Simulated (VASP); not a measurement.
# Li2Be2C (P4_2/mmc) in VASP: notebook, part 2 of 2

VASP 6.6.1. The steps go on from the part before.

## Step 4: Relaxation of cell and atoms, PBE

This run uses another cell than the first one, of 8.06 Å³/atom.

INCAR

```
PREC     = Accurate       # precision mode
ENCUT    = 600            # plane-wave cutoff, eV
EDIFF    = 1E-6           # SCF threshold, eV
ISMEAR   = 0              # smearing method
SIGMA    = 0.1            # smearing width, eV
LREAL    = F              # projectors in reciprocal space
LASPH    = T              # aspherical terms in the spheres
NELM     = 100            # most SCF steps
ALGO     = Normal         # electronic algorithm
ISIF     = 3              # what is computed and relaxed
LWAVE    = F              # write WAVECAR
LCHARG   = F              # write CHGCAR
GGA      = PE             # functional
IBRION   = 2              # ionic algorithm
NSW      = 90             # ionic steps
EDIFFG   = -0.04          # ionic threshold
```

KPOINTS

```
regular mesh
0
Gamma
  6 6 4
```

POSCAR

```
Li2Be2C
1.0
    3.3879300600      0.0000000000      0.0000000000
    0.0000000000      3.3879300600      0.0000000000
    0.0000000000      0.0000000000      7.0241616500
Li Be C
4 4 2
Direct
    0.5000000000      0.2260000000      0.0000000000
    0.2260000000      0.5000000000      0.5000000000
    0.5000000000      0.7740000000      0.0000000000
    0.7740000000      0.5000000000      0.5000000000
    0.1729999900      0.5000000000      0.0000000000
    0.5000000000      0.8270000100      0.5000000000
    0.8270000100      0.5000000000      0.0000000000
    0.5000000000      0.1729999900      0.5000000000
    0.0000000000      0.0000000000      0.7500000000
    0.0000000000      0.0000000000      0.2500000000
```

On the command line:

```console
$ cat potpaw_PBE.64/Li_sv/POTCAR potpaw_PBE.64/Be/POTCAR potpaw_PBE.64/C/POTCAR > POTCAR
$ mpirun -np 1 vasp_std > vasp.out
```

It took 33 min on 1 thread of Intel Xeon Platinum 8259CL at 2.50GHz (Skylake/Cascade Lake), shared host; peak memory 0.24 GiB.

It converged, with:

```yaml
Free_energy: -23.4027 eV
Relaxed_volume: 9.77 Å³/atom
Relaxed_cell: a = 4.686 Å, b = 4.686 Å, c = 4.449 Å, α = 90.00°, β = 90.00°, γ = 90.00°
Space_group_after_relaxing_to_0.1_Å: P4_2/mmc (No. 131)
Pressure_after_relaxing: -0.3 GPa
Largest_force_after_relaxing: 0.036 eV/Å
Band_gap_on_the_k_mesh: zero (bands 14 and 15 overlap by 2.39 eV)
```

Forces on the atoms (eV/Å):
```
Li   0.000 -0.036  0.000
Li  -0.036  0.000  0.000
Li   0.000  0.036  0.000
Li   0.036  0.000  0.000
Be   0.010  0.000  0.000
Be   0.000 -0.010  0.000
Be  -0.010  0.000  0.000
Be   0.000  0.010  0.000
C    0.000  0.000  0.000
C    0.000  0.000  0.000
```

Stress tensor (GPa, compression positive):
```
-0.26  0.00  0.00
 0.00 -0.26  0.00
 0.00  0.00 -0.35
```

Final structure:
```xyz
10
Lattice="4.6864 0.0000 0.0000 0.0000 4.6864 0.0000 0.0000 0.0000 4.4489" Properties=species:S:1:pos:R:3 pbc="T T T"
Li    2.3432    3.8584    0.0000
Li    3.8584    2.3432    2.2245
Li    2.3432    0.8280    0.0000
Li    0.8280    2.3432    2.2245
Be    3.7316    2.3432    0.0000
Be    2.3432    0.9549    2.2245
Be    0.9549    2.3432    0.0000
Be    2.3432    3.7316    2.2245
C     0.0000    0.0000    3.3367
C     0.0000    0.0000    1.1122
```

Levels at points of the mesh, in eV from the Fermi level:
```
           k point  band 10  band 11  band 12  band 13  band 14  band 15  band 16  band 17  band 18  band 19
(0.00, 0.00, 0.00)    -4.46    -2.34    -2.16    -1.50     0.10     0.10     1.20     1.24     1.42     2.04
(0.50, 0.00, 0.00)    -3.66    -3.34    -2.71    -0.54    -0.08     0.49     0.55     1.04     1.55     2.02
(0.50, 0.50, 0.00)    -4.34    -2.21    -2.21    -1.19     0.83     0.87     0.87     0.97     2.31     2.31
(0.00, 0.00, 0.50)    -2.93    -2.92    -2.92    -1.62    -1.62     0.93     0.93     1.68     1.68     2.44
(0.50, 0.00, 0.50)    -2.75    -2.49    -2.17    -1.59    -0.06     0.16     1.22     1.25     1.32     2.05
(0.50, 0.50, 0.50)    -4.37    -3.42    -3.42     1.13     1.13     2.05     2.05     2.49     2.49     3.05
```

Caveat: the cutoff is under 1.25 times the usual one of these potentials, so pressure, stress and relaxed cells hold a basis-set (Pulay) error; the volume moved by over 15 % at a fixed basis, so the end points are rough; atoms lie so close that the PAW spheres overlap strongly, which falsifies energies and pressures.

## Step 5: Relaxation of cell and atoms, PBE

INCAR

```
SYSTEM = Li2Be2C
  ALGO = Normal
  EDIFF = 1E-6
  EDIFFG = -0.01
  ENCUT = 600
  GGA = PE
  IBRION = 2
  ISIF = 3
  ISMEAR = 0
  LASPH = .TRUE.
  LCHARG = .FALSE.
  LREAL = .FALSE.
  LWAVE = .FALSE.
  NELM = 100
  NSW = 100
  PREC = Accurate
  SIGMA = 0.1
```

KPOINTS

```
k-points
0
G
  8 8 8
  0 0 0
```

POSCAR

```
Li2Be2C
1.0
    4.9991864508      0.0000000000      0.0000000000
    0.0000000000      4.9991864508      0.0000000000
    0.0000000000      0.0000000000      4.4573742830
Li Be C
4 4 2
Direct
    0.5000000000      0.1853509669      0.0000000000
    0.1853509669      0.5000000000      0.5000000000
    0.5000000000      0.8146490331      0.0000000000
    0.8146490331      0.5000000000      0.5000000000
    0.1967122770      0.5000000000      0.0000000000
    0.5000000000      0.8032877230      0.5000000000
    0.8032877230      0.5000000000      0.0000000000
    0.5000000000      0.1967122770      0.5000000000
    0.0000000000      0.0000000000      0.7500000000
    0.0000000000      0.0000000000      0.2500000000
```

Potentials or basis: VASP PAW PBE potentials, release 64 (Li_sv, Be, C).

On the command line:

```console
$ cat potpaw_PBE.64/Li_sv/POTCAR potpaw_PBE.64/Be/POTCAR potpaw_PBE.64/C/POTCAR > POTCAR
$ mpirun -np 1 vasp_std > vasp.out
```

OUTCAR:

```text
SYSTEM = Li2Be2C
   EDIFF = 1E-6
   EDIFFG = -0.01
   ENCUT = 600
   GGA = PE
   IBRION = 2
   ISIF = 3
   ISMEAR = 0
   LASPH = .TRUE.
   LREAL = .FALSE.
   NELM = 100
   NSW = 100
   PREC = Accurate

 ion  position               nearest neighbor table
   1  0.500  0.185  0.000-   3 1.85   5 2.18   7 2.18   8 2.23   8 2.23
   2  0.185  0.500  0.500-   4 1.85   6 2.18   8 2.18   5 2.23   5 2.23
   3  0.500  0.815  0.000-   1 1.85   5 2.18   7 2.18   6 2.23   6 2.23
   4  0.815  0.500  0.500-   2 1.85   6 2.18   8 2.18   7 2.23   7 2.23
   5  0.197  0.500  0.000-   7 1.97   3 2.18   1 2.18   2 2.23   2 2.23
   6  0.500  0.803  0.500-   8 1.97   4 2.18   2 2.18   3 2.23   3 2.23
   7  0.803  0.500  0.000-   5 1.97   3 2.18   1 2.18   4 2.23   4 2.23
   8  0.500  0.197  0.500-   6 1.97   4 2.18   2 2.18   1 2.23   1 2.23
   9  0.000  0.000  0.750-
  10  0.000  0.000  0.250-

  LATTYP: Found a simple tetragonal cell.
 ALAT       =     4.9991864508
 C/A-ratio  =     0.8916199319

  Lattice vectors:

 A1 = (   4.9991864508,   0.0000000000,   0.0000000000)
 A2 = (   0.0000000000,   4.9991864508,   0.0000000000)
 A3 = (   0.0000000000,   0.0000000000,   4.4573742830)

Analysis of symmetry for initial positions (statically):
=====================================================================
 Subroutine PRICEL returns:
 Original cell was already a primitive cell.

 Routine SETGRP: Setting up the symmetry group for a
 simple tetragonal supercell.

 Subroutine GETGRP returns: Found 16 space group operations
 (whereof  8 operations were pure point group operations)
 out of a pool of 16 trial point group operations.

The static configuration has the point symmetry D_2h.
 The point group associated with its full space group is D_4h.

Analysis of symmetry for dynamics (positions and initial velocities):
=====================================================================
 Subroutine PRICEL returns:
[... 152 lines left out ...]
   LHFCALC =     F    Hartree Fock is set to
   AEXX    =    0.0000 exact exchange contribution
   IVDW    =     0    specifies the selected vdW correction
   LEPSILON=     F    determine dielectric tensor
   LRPA    =     F    only Hartree local field effects (RPA)
 conjugate gradient relaxation of ions
 non-spin polarized calculation
 Gauss-broadening in eV      SIGMA  =   0.10
  energy-cutoff  :      600.00
  volume of cell :      111.40
 maximum number of plane-waves:      3744
 NGX is ok and might be reduce to    40

--------------------------------------- Ionic step        1  -------------------------------------------

 number of electron      28.0000028 magnetization

 Free energy of the ion-electron system (eV)
  ---------------------------------------------------
  ext. energy  EPLUGINS =         0.00000000
  ---------------------------------------------------
  free energy    TOTEN  =       -24.64385478 eV

  energy without entropy =      -24.61932595  energy(sigma->0) =      -24.63159037

------------------------ aborting loop because EDIFF is reached ----------------------------------------

  FORCE on cell =-STRESS in cart. coord.  units (eV):
  Direction    XX          YY          ZZ          XY          YZ          ZX
  --------------------------------------------------------------------------------------
  -------------------------------------------------------------------------------------
  Total       -0.1137742     -0.1137742      0.6578105     -0.0000000      0.0000000      0.0000000
  in kB       -1.6363514     -1.6363514      9.4609258     -0.0000000      0.0000000      0.0000000
  external PRESSURE =       2.0627410 kB  Pullay stress =       0.0000000 kB
[... 119 lines left out ...]
--------------------------------------- Ionic step        4  -------------------------------------------

 number of electron      28.0000033 magnetization

 Free energy of the ion-electron system (eV)
  ---------------------------------------------------
  ext. energy  EPLUGINS =         0.00000000
  ---------------------------------------------------
  free energy    TOTEN  =       -24.64665970 eV

  energy without entropy =      -24.62259513  energy(sigma->0) =      -24.63462741

 E-fermi :   3.3114     XC(G=0):  -9.3693

 val. band max:        3.3050779700   @ k =   0.5000   0.2500   0.1250
 cond. band min:       3.3147237176   @ k =   0.5000   0.2500   0.3750
 fundamental gap:      0.0096457476
 Fermi energy:         3.3113799553

 k-point     1 :       0.0000    0.0000    0.0000
  band No.  band energies     occupation
      1     -43.3169      2.00000
      2     -43.3064      2.00000
      3     -43.0235      2.00000
      4     -43.0235      2.00000
      5      -7.7305      2.00000
      6      -3.2942      2.00000
[... 541 lines left out ...]
     19       5.7076      0.00000
     20       6.1808      0.00000

 [... further k-points ...]

------------------------ aborting loop because EDIFF is reached ----------------------------------------

  FORCE on cell =-STRESS in cart. coord.  units (eV):
  Direction    XX          YY          ZZ          XY          YZ          ZX
  --------------------------------------------------------------------------------------
  -------------------------------------------------------------------------------------
  Total        0.0011341      0.0011341     -0.0035521      0.0000000      0.0000000      0.0000000
  in kB        0.0162294      0.0162294     -0.0508325      0.0000000      0.0000000      0.0000000
  external PRESSURE =      -0.0061246 kB  Pullay stress =       0.0000000 kB
[... 25 lines left out ...]
  FREE ENERGIE OF THE ION-ELECTRON SYSTEM (eV)
  ---------------------------------------------------
  free  energy   TOTEN  =       -24.6466596957 eV

  energy  without entropy=      -24.6225951312  energy(sigma->0) =      -24.63462741

 reached required accuracy - stopping structural energy minimisation
```

OSZICAR:

```text
N       E                     dE             d eps       ncg     rms          rms(c)
DAV:   1     0.126248101556E+03    0.12625E+03   -0.13108E+04  3000   0.152E+03
DAV:   2    -0.110981399331E+01   -0.12736E+03   -0.12204E+03  3256   0.321E+02
[... 28 lines left out ...]
       N       E                     dE             d eps       ncg     rms          rms(c)
DAV:   1    -0.246466600507E+02   -0.56080E-04   -0.77922E-03  3040   0.704E-01    0.204E-02
DAV:   2    -0.246466618060E+02   -0.17553E-05   -0.15638E-04  4100   0.856E-02    0.139E-02
DAV:   3    -0.246466607217E+02    0.10843E-05   -0.28908E-05  4872   0.270E-02    0.922E-03
DAV:   4    -0.246466595998E+02    0.11219E-05   -0.80986E-06  3708   0.116E-02    0.214E-03
DAV:   5    -0.246466596957E+02   -0.95949E-07   -0.60214E-07  1920   0.456E-03
   4 F= -.24646660E+02 E0= -.24634627E+02  d E =-.552368E-04
```

Run time: 7.4 min. Hardware: 1 thread of Intel Xeon Platinum 8259CL at 2.50GHz (Skylake/Cascade Lake), shared host; peak memory 0.35 GiB.

Results:

```yaml
Free_energy: -24.6467 eV
Relaxed_volume: 11.20 Å³/atom
Relaxed_cell: a = 4.992 Å, b = 4.992 Å, c = 4.493 Å, α = 90.00°, β = 90.00°, γ = 90.00°
Space_group_after_relaxing_to_0.1_Å: P4_2/mmc (No. 131)
Energy_gained_by_relaxing: 0.3 meV/atom
Ionic_steps: 4
Pressure_after_relaxing: 0.0 GPa
Band_gap_on_the_k_mesh: zero (bands 14 and 15 overlap by 2.06 eV)
```

Step by step:
| step | energy change (eV) | largest force (eV/Å) | pressure (GPa) | volume (Å³) |
| --- | --- | --- | --- | --- |
| 1 | 0.0000 | 0.0128 | 0.21 | 111.40 |
| 2 | -0.0018 | 0.0046 | 0.12 | 111.63 |
| 3 | -0.0027 | 0.0193 | -0.01 | 111.96 |
| 4 | -0.0028 | 0.0016 | 0.00 | 111.96 |

Final structure:
```
Li Be C
1.0
     4.99187    0.00000    0.00000
     0.00000    4.99187    0.00000
     0.00000    0.00000    4.49296
Li Be C
4 4 2
Direct
  0.50000 0.18554 0.00000
  0.18554 0.50000 0.50000
  0.50000 0.81446 0.00000
  0.81446 0.50000 0.50000
  0.19660 0.50000 0.00000
  0.50000 0.80340 0.50000
  0.80340 0.50000 0.00000
  0.50000 0.19660 0.50000
  0.00000 0.00000 0.75000
  0.00000 0.00000 0.25000
```

Caveat: the cutoff is under 1.25 times the usual one of these potentials, so pressure, stress and relaxed cells hold a basis-set (Pulay) error.

## Step 6: Overview

| task | cell | k mesh | cutoff (eV) | gap on the mesh (eV) | pressure (GPa) | relaxed volume (Å³/atom) | largest force (eV/Å) |
| --- | --- | --- | --- | --- | --- | --- | --- |
| single point | a = 4.999, b = 4.999, c = 4.457 Å, 10 atoms, atomic positions A | 6 × 6 × 4 | 520 | none | - | - | 0.02 |
| single point | a = 4.997, b = 4.997, c = 4.492 Å, 10 atoms, atomic positions B | 8 × 8 × 8 | 520 | none | - | - | 0.01 |
| relaxation of cell and atoms | relaxed from a = 3.388, b = 3.388, c = 7.024 Å, 10 atoms, atomic positions C | 6 × 6 × 4 | 600 | none | -0.3 | 9.77 | 0.04 |
| relaxation of cell and atoms | relaxed from a = 4.999, b = 4.999, c = 4.457 Å, 10 atoms, atomic positions A | 8 × 8 × 8 | 600 | none | 0.0 | 11.20 | - |

Alike in all rows: level PBE; potentials or basis VASP PAW PBE potentials, release 64 (Li_sv, Be, C); no spin polarisation; smearing gaussian 0.1 eV.

Caveats: the cutoff is under 1.25 times the usual one of these potentials, so pressure, stress and relaxed cells hold a basis-set (Pulay) error; the volume moved by over 15 % at a fixed basis, so the end points are rough (at least some runs); atoms lie so close that the PAW spheres overlap strongly, which falsifies energies and pressures (at least some runs).

Absolute energies hang on the potentials; compare differences alone.

The gap in the log of VASP goes by the Fermi energy; the results here count the filled bands.